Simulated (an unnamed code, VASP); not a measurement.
# One calculation of H3CCl, two programs

```
C Cl H
1.0
    12.76707    0.00000    0.00000
     0.00000   13.26707    0.00000
     0.00000    0.00000   13.76707
C Cl H
1 1 3
Direct
  0.49971 0.51448 0.49583
  0.53761 0.39988 0.55477
  0.55738 0.57256 0.51337
  0.42222 0.53619 0.52245
  0.49747 0.50112 0.41750
```

Alike in both runs: task single point; functional r2SCAN; k mesh 1 × 1 × 1; occupations gaussian, width 0.005 eV; no spin polarisation.

|  | VASP | unnamed code |
| --- | --- | --- |
| version | VASP 6.6.1 | unnamed code |
| potentials or method | VASP PAW PBE potentials, release 64 (C, Cl, H) | scalar-relativistic, plane waves, PAW |
| plane-wave cutoff (eV) | 580 | 500 |
| valence electrons in the cell | 14 | 14 |

VASP gave:

| Item | Value |
| --- | --- |
| rms of the force components (eV/Å) | 0.113 |

Task: Which values does the unnamed code return?

Result: rms of the force components (eV/Å): 0.136.

VASP's potentials were made for PBE, not for r2SCAN. Atom by atom the forces differ by 0.048 eV/Å (rms over components).

Run times:

- unnamed code: 3.5 s of wall time on 1 NVIDIA H100 GPU, with 2 threads of an AMD EPYC 7R13 (Zen 3).

Each time is that of a single run on a host shared with other jobs, which can slow it. A run may also have computed things that aren't shown. The unnamed code was a development build.
